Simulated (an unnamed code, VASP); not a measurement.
**Rh in VASP and in the unnamed code**

```xyz
2
Lattice="2.8118 0.0000 0.0000 -1.4059 2.4351 0.0000 0.0000 0.0000 4.0007" Properties=species:S:1:pos:R:3 pbc="T T T"
Rh    1.4059    0.8117    3.0005
Rh    0.0000    1.6234    1.0002
```

Change from the starting cell: strain +0.040 along x and y, -0.080 along z, atoms carried along.

Alike in both runs: task single point; functional r2SCAN; k mesh 24 × 24 × 14; occupations gaussian, width 0.15 eV; no spin polarisation.

|  | VASP | unnamed code |
| --- | --- | --- |
| version | VASP 6.6.1 | unnamed code |
| potentials or method | VASP PAW PBE potentials, release 64 (Rh_pv) | scalar-relativistic, plane waves, PAW |
| plane-wave cutoff (eV) | 520 | 500 |
| valence electrons in the cell | 30 | 34 |

|  | VASP | unnamed code | unnamed code less VASP |
| --- | --- | --- | --- |
| gap on the k mesh at the Fermi level (eV) | none | none | - |
| pressure (GPa) | 8.2 | 6.8 | -1.44 |
| traceless stress, the component that is largest in VASP (GPa) | 20.45 | 20.13 | -0.320 |

VASP's potentials were made for PBE, not for r2SCAN. A gap of «none» marks a metal or a gap that the smearing closes. VASP's potentials hold 30 valence electrons a cell and the unnamed code's 34, so a difference there can come from the potentials and not from the codes.

Run times:

- unnamed code: 6.9 s of wall time on 2 threads of an Intel Xeon 6975P-C (Granite Rapids), started by `dft run input.yaml --threads 2 --pin off --max-ram 5120MiB --backend cpu --events-out ev --progress --plain --runs-dir out`.

Each run was timed once on a host shared with other jobs, which can slow it. A time includes anything else that the run computed. The unnamed code was a development build. These times show the scale of the cost.
